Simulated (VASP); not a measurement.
Hf2Ti2Ge3:

```
Hf Ti Ge
1.0
     6.23630    0.00000    0.00000
    -3.11815    5.40079    0.00000
     0.00000    0.00000    4.56180
Hf Ti Ge
2 2 3
Direct
  0.66667 0.33333 0.25295
  0.66667 0.33333 0.74705
  0.33333 0.66667 0.50000
  0.33333 0.66667 0.00000
  0.10930 0.89070 0.50000
  0.10930 0.21861 0.50000
  0.78139 0.89070 0.50000
```

The cell was generated, and may not be a known phase.

| Property | Result |
| --- | --- |
| Program | VASP 6.6.1 |
| Task | relaxation of cell and atoms |
| Functional | PBE |
| Potentials or basis | VASP PAW PBE potentials, release 64 (Hf_pv, Ti_sv, Ge_d) |
| Cutoff | 600 eV |
| k mesh | 3 × 3 × 4 |
| Occupations | gaussian, width 0.2 eV |
| Spin | no spin polarisation |

At the start: pressure 19.4 GPa; volume 21.95 Å³/atom.

Problem. Where does the relaxation end?

Solution. Over 9 steps the energy falls by 585.7 meV/atom and the volume is 25.25 Å³/atom (+15.0 %); space group P-6m2 (No. 187, to 0.1 Å) before and after.

Step by step:
```tsv
step	energy change (eV)	largest force (eV/Å)	pressure (GPa)	volume (Å³)
1	0.0000	11.5826	19.44	153.65
2	1.9830	8.1630	0.10	220.33
3	-3.6247	1.9384	0.58	176.72
4	-3.6828	1.5264	1.17	174.82
5	-3.7131	0.9253	2.05	172.31
6	-4.0689	0.4335	-1.46	181.06
7	-4.0812	0.3149	-1.06	179.50
8	-4.0982	0.1309	0.19	175.99
9	-4.0996	0.0480	-0.09	176.72
```

Final structure:
```
Hf Ti Ge
1.0
     6.31682    0.00000    0.00000
    -3.15841    5.47053    0.00000
     0.00000    0.00000    5.11393
Hf Ti Ge
2 2 3
Direct
  0.66667 0.33333 0.25090
  0.66667 0.33333 0.74910
  0.33333 0.66667 0.50000
  0.33333 0.66667 0.00000
  0.12591 0.87409 0.50000
  0.12591 0.25182 0.50000
  0.74818 0.87409 0.50000
```

Caveat: the k points lie up to 0.38 Å⁻¹ apart in the final cell, too coarse for converged energies and pressures of a metal; the volume moved by over 15 % at a fixed basis, so the end points are rough; the relaxation stopped at a loose force limit of 0.08 eV/Å, so its end isn't a converged minimum.

Run time: the PBE cell relaxation behind this (7 atoms in its input) needed 12 min of wall time on one MPI rank of AMD EPYC 7R13 (Zen 3). Launch command: `mpirun -np 1 vasp_std > vasp.out`. The host was shared, so the time is rough.
